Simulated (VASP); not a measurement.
# W (R-3m) in VASP: single point with PBEsol

Aim: the single point of W with PBEsol.

Program: VASP 6.6.1. These are calculated values, not measurements. Logs are shortened: lines on timing, memory, paths and dates and some standing lists are left out, and cuts for length are marked.

**1. The cell of the first run**

It takes space group R-3m (No. 166, trigonal). The conventional cell has a = 2.890 Å, b = 2.890 Å, c = 16.400 Å, α = 90.00°, β = 90.00°, γ = 120.00°. Within 3.8 Å of W (site symmetry -3m) lie 6 W at 2.89 Å.

**2. Single point, PBEsol**

Input file INCAR:

```
  PREC = Accurate
  ENCUT = 500
  EDIFF = 1E-6
  ISMEAR = 1
  SIGMA = 0.1
  LREAL = False
  LASPH = True
  NELM = 120
  ALGO = Normal
  ISIF = 2
  LWAVE = False
  LCHARG = False
  GGA = PS
  NBANDS = 13
  GGA_COMPAT = False
```

Input file KPOINTS:

```
regular mesh
0
Gamma
  7 7 7
```

Input file POSCAR:

```
W
1.0
    1.4450000000      0.8342710000      5.4666670000
   -1.4450000000      0.8342710000      5.4666670000
    0.0000000000     -1.6685420000      5.4666670000
W
1
Direct
    0.0000000000      0.0000000000      0.0000000000
```

Potentials or basis: VASP PAW PBE potentials, release 64 (W_sv).

Launch:

```sh
cat potpaw_PBE.64/W_sv/POTCAR > POTCAR
mpirun -np 1 vasp_std > vasp.out
```

OUTCAR:

```text
PREC = Accurate
   ENCUT = 500
   EDIFF = 1E-6
   ISMEAR = 1
   LREAL = False
   LASPH = True
   NELM = 120
   ISIF = 2
   GGA = PS

 ion  position               nearest neighbor table
   1  0.000  0.000  0.000-

  LATTYP: Found a trigonal (rhomboedric) cell.
 ALAT       =     5.7156348020
 COS(alpha) =     0.8721688353

  Lattice vectors:

 A1 = (   1.4450000000,   0.8342710000,   5.4666670000)
 A2 = (  -1.4450000000,   0.8342710000,   5.4666670000)
 A3 = (   0.0000000000,  -1.6685420000,   5.4666670000)

Analysis of symmetry for initial positions (statically):
=====================================================================
 Subroutine PRICEL returns:
 Original cell was already a primitive cell.

 Routine SETGRP: Setting up the symmetry group for a
 trigonal (rhombohedral) supercell.

 Subroutine GETGRP returns: Found 12 space group operations
 (whereof 12 operations were pure point group operations)
 out of a pool of 12 trial point group operations.

The static configuration has the point symmetry D_3d.

Analysis of symmetry for dynamics (positions and initial velocities):
=====================================================================
 Subroutine PRICEL returns:
 Original cell was already a primitive cell.

 Routine SETGRP: Setting up the symmetry group for a
 trigonal (rhombohedral) supercell.

 Subroutine GETGRP returns: Found 12 space group operations
 (whereof 12 operations were pure point group operations)
 out of a pool of 12 trial point group operations.

The dynamic configuration has the point symmetry D_3d.

 Subroutine INISYM returns: Found 12 space group operations
 (whereof 12 operations are pure point group operations),
 and found     1 'primitive' translations

----------------------------------------------------------------------------------------

                                     Primitive cell

  volume of cell :      39.5411

  direct lattice vectors                    reciprocal lattice vectors
     1.445000000  0.834271000  5.466667000     0.346020761  0.199775213  0.060975606
    -1.445000000  0.834271000  5.466667000    -0.346020761  0.199775213  0.060975606
     0.000000000 -1.668542000  5.466667000     0.000000000 -0.399550426  0.060975606

  length of vectors
     5.715634802  5.715634802  5.715634741     0.404176357  0.404176357  0.404176406

  position of ions in fractional coordinates (direct lattice)
     0.000000000  0.000000000  0.000000000

  ion indices of the primitive-cell ions
   primitive index   ion index
                 1           1

----------------------------------------------------------------------------------------

 KPOINTS: regular mesh

Automatic generation of k-mesh.
 Grid dimensions read from file:
 generate k-points for:    7    7    7

 Generating k-lattice:

  Cartesian coordinates                     Fractional coordinates (reciprocal lattice)
     0.049431537  0.028539316  0.008710801     0.142857143 -0.000000000 -0.000000000
    -0.049431537  0.028539316  0.008710801    -0.000000000  0.142857143 -0.000000000
     0.000000000 -0.057078632  0.008710801    -0.000000000 -0.000000000  0.142857143

  Length of vectors
     0.057739480  0.057739480  0.057739487

  Shift w.r.t. Gamma in fractional coordinates (k-lattice)
     0.000000000  0.000000000  0.000000000

 Subroutine IBZKPT returns following result:
 ===========================================

 Found     44 irreducible k-points:

 Following reciprocal coordinates:
            Coordinates               Weight
  0.000000  0.000000  0.000000      1.000000
  0.142857 -0.000000 -0.000000      6.000000
  0.285714 -0.000000  0.000000      6.000000
  0.428571  0.000000  0.000000      6.000000
  0.142857  0.142857  0.000000      6.000000
  0.285714  0.142857  0.000000     12.000000
[... 16 lines left out ...]
  0.285714  0.285714  0.142857      6.000000
  0.428571  0.285714  0.142857     12.000000
 [... further k-points ...]
   k-points           NKPTS =     44   k-points in BZ     NKDIM =     44   number of bands    NBANDS=     13
   number of dos      NEDOS =    301   number of ions     NIONS =      1
   total plane-waves  NPLWV =  74088
   dimension x,y,z NGX =    42 NGY =   42 NGZ =   42
   dimension x,y,z NGXF=    84 NGYF=   84 NGZF=   84
   ions per type =               1
   NGX,Y,Z   is equivalent  to a cutoff of  12.22, 12.22, 12.22 a.u.
   NGXF,Y,Z  is equivalent  to a cutoff of  24.43, 24.43, 24.43 a.u.
 SYSTEM =  unknown system
   PREC   = accura    normal or accurate (medium, high low for compatibility)
   ISTART =      0    job   : 0-new  1-cont  2-samecut
   ICHARG =      2    charge: 1-file 2-atom 10-const
   ISPIN  =      1    spin polarized calculation?
   LNONCOLLINEAR =      F non collinear calculations
   LSORBIT =      F    spin-orbit coupling
   LASPH  =      T    aspherical Exc in radial PAW
   ENCUT  =  500.0 eV  36.75 Ry    6.06 a.u.  10.42 10.42 10.42*2*pi/ulx,y,z
   NELM   =    120;   NELMIN=  2; NELMDL= -5     # of ELM steps
   EDIFF  = 0.1E-05   stopping-criterion for ELM
   LREAL  =      F    real-space projection
   EDIFFG = 0.1E-04   stopping-criterion for IOM
   NSW    =      0    number of steps for IOM
   IBRION =     -1    ionic relax: 0-MD 1-quasi-New 2-CG
   NFREE  =      0    steps in history (QN), initial steepest desc. (CG)
   ISIF   =      2    stress and relaxation
   ISYM   =      2    0-nonsym 1-usesym 2-fastsym
   POTIM  = 0.5000    time-step for ionic-motion
   TEBEG  =    0.0;   TEEND  =   0.0 temperature during run
   PSTRESS=    0.0 pullay stress
   NELECT =      14.0000    total number of electrons
   NUPDOWN=      -1.0000    fix difference up-down
   EMIN   =  10.00;   EMAX   =-10.00  energy-range for DOS
   EFERMI =   0.00;   METHOD = LEGACY
   ISMEAR =     1;   SIGMA  =   0.10  broadening in eV -4-tet -1-fermi 0-gaus
   EFERMI_NEDOS =   21; number of points for ismear=-14 and -15
   IALGO  =     38    algorithm
   IMIX   =      4    mixing-type and parameters
     AMIX     =   0.40;   BMIX     =  1.00
     AMIX_MAG =   1.60;   BMIX_MAG =  1.00
  volume/ion in A,a.u.               =      39.54       266.84
  Fermi-wavevector in a.u.,A,eV,Ry     =   1.158158  2.188602 18.249908  1.341330
  Thomas-Fermi vector in A             =   2.294763
   LORBIT       =      0    0 simple, 1 ext, 2 COOP (PROOUT), +10 PAW based schemes
   GGA     = PS    functional components
   LHFCALC =     F    Hartree Fock is set to
   AEXX    =    0.0000 exact exchange contribution
   IVDW    =     0    specifies the selected vdW correction
   LEPSILON=     F    determine dielectric tensor
   LRPA    =     F    only Hartree local field effects (RPA)
 non-spin polarized calculation
 Methfessel and Paxton  Order N= 1 SIGMA  =   0.10
  energy-cutoff  :      500.00
  volume of cell :       39.54
 maximum number of plane-waves:      1021
 NGX is ok and might be reduce to    42
   NGX = 21   NGY = 21   NGZ = 21

 number of electron      14.0000002 magnetization

 Free energy of the ion-electron system (eV)
  ---------------------------------------------------
  ext. energy  EPLUGINS =         0.00000000
  ---------------------------------------------------
  free energy    TOTEN  =       -10.08474818 eV

  energy without entropy =      -10.08156578  energy(sigma->0) =      -10.08368738

 E-fermi :   1.5694     XC(G=0):  -8.4352

 val. band max:        1.5693197508   @ k =  -0.4286   0.2857   0.0000
 cond. band min:       1.5770241240   @ k =  -0.2857   0.4286   0.1429
 fundamental gap:      0.0077043732
 Fermi energy:         1.5694093485

 k-point     1 :       0.0000    0.0000    0.0000
  band No.  band energies     occupation
      1     -72.6244      2.00000
      2     -37.0699      2.00000
      3     -36.1697      2.00000
      4     -36.1697      2.00000
      5      -4.4710      2.00000
      6       0.0297      2.00000
      7       1.6872     -0.07019
      8       1.6872     -0.07019
      9       3.2756     -0.00000
     10       4.2653      0.00000
     11       4.2653      0.00000
     12       7.9050      0.00000
     13      15.9064      0.00000

 k-point     2 :       0.1429   -0.0000   -0.0000
  band No.  band energies     occupation
      1     -72.6139      2.00000
      2     -37.0514      2.00000
      3     -36.3126      2.00000
      4     -36.2032      2.00000
      5      -3.6863      2.00000
      6       0.3614      2.00000
      7       1.1633      2.00000
      8       1.9143     -0.00001
      9       2.3440     -0.00000
     10       4.0722      0.00000
     11       5.6678      0.00000
     12       8.2886      0.00000
     13      17.2660      0.00000

 k-point     3 :       0.2857   -0.0000    0.0000
  band No.  band energies     occupation
      1     -72.5901      2.00000
      2     -37.0095      2.00000
      3     -36.6242      2.00000
      4     -36.2777      2.00000
      5      -2.1425      2.00000
      6       0.4938      2.00000
      7       0.6742      2.00000
      8       1.5550      1.24105
      9       3.6674      0.00000
     10       4.1214      0.00000
     11       7.1322      0.00000
     12       9.5739      0.00000
     13      14.1096      0.00000
[... 305 lines left out ...]
 k-point    23 :       0.2857    0.2857    0.1429
  band No.  band energies     occupation
      1     -72.6139      2.00000
      2     -37.0514      2.00000
      3     -36.3126      2.00000
      4     -36.2032      2.00000
      5      -3.6438      2.00000
      6       0.5071      2.00000
      7       1.1636      2.00000
      8       1.7005     -0.06887
      9       2.3436     -0.00000
     10       4.0758      0.00000
     11       4.9198      0.00000
     12       9.7101      0.00000
     13      16.9935      0.00000

 k-point    24 :       0.4286    0.2857    0.1429
  band No.  band energies     occupation
      1     -72.5967      2.00000
      2     -37.0212      2.00000
      3     -36.5189      2.00000
      4     -36.2780      2.00000
      5      -2.2553      2.00000
      6       0.4331      2.00000
      7       0.6780      2.00000
      8       1.2840      2.00041
      9       3.5730      0.00000
     10       3.7768      0.00000
     11       5.6721      0.00000
     12      11.2687      0.00000
     13      15.8825      0.00000

 [... further k-points ...]
[... 5 lines left out ...]
  --------------------------------------------------------------------------------------
  -------------------------------------------------------------------------------------
  Total       -7.0017665     -7.0017642     -0.4229858      0.0000000     -0.0000000      0.0000000
  in kB     -283.7065376   -283.7064431    -17.1390793      0.0000000     -0.0000000      0.0000000
  external PRESSURE =    -194.8506867 kB  Pullay stress =       0.0000000 kB

 VOLUME and BASIS-vectors are now :
 -----------------------------------------------------------------------------
  energy-cutoff  :      500.00
  volume of cell :       39.54
      direct lattice vectors                 reciprocal lattice vectors
     1.445000000  0.834271000  5.466667000     0.346020761  0.199775213  0.060975606
    -1.445000000  0.834271000  5.466667000    -0.346020761  0.199775213  0.060975606
     0.000000000 -1.668542000  5.466667000     0.000000000 -0.399550426  0.060975606

 POSITION                                       TOTAL-FORCE (eV/Angst)
 -----------------------------------------------------------------------------------
      0.00000      0.00000      0.00000         0.000000     -0.000000     -0.000000
 -----------------------------------------------------------------------------------
    total drift:                                0.000000     -0.000000     -0.000000

  FREE ENERGIE OF THE ION-ELECTRON SYSTEM (eV)
  ---------------------------------------------------
  free  energy   TOTEN  =       -10.0847481769 eV

  energy  without entropy=      -10.0815657751  energy(sigma->0) =      -10.08368738
```

Run time: 65 s. Hardware: 1 thread of Intel Xeon 8259CL, shared host; peak memory 0.25 GiB.

What came out:

| Item | Value |
| --- | --- |
| Free energy | -10.0847 eV |
| Pressure | -19.5 GPa |
| Band gap on the k mesh | zero (bands 7 and 8 overlap by 1.44 eV) |

Levels at points of the mesh, in eV from the Fermi level:
```
           k point  band 5  band 6  band 7  band 8  band 9  band 10
(0.00, 0.00, 0.00)   -6.04   -1.54    0.12    0.12    1.71     2.70
```

Caveat: the k points lie up to 0.36 Å⁻¹ apart, too coarse for converged energies and pressures of a metal; the PAW data sets were made with another functional, which shifts forces and pressure a little; spin-orbit coupling is left out, which moves the levels of the heavy elements.
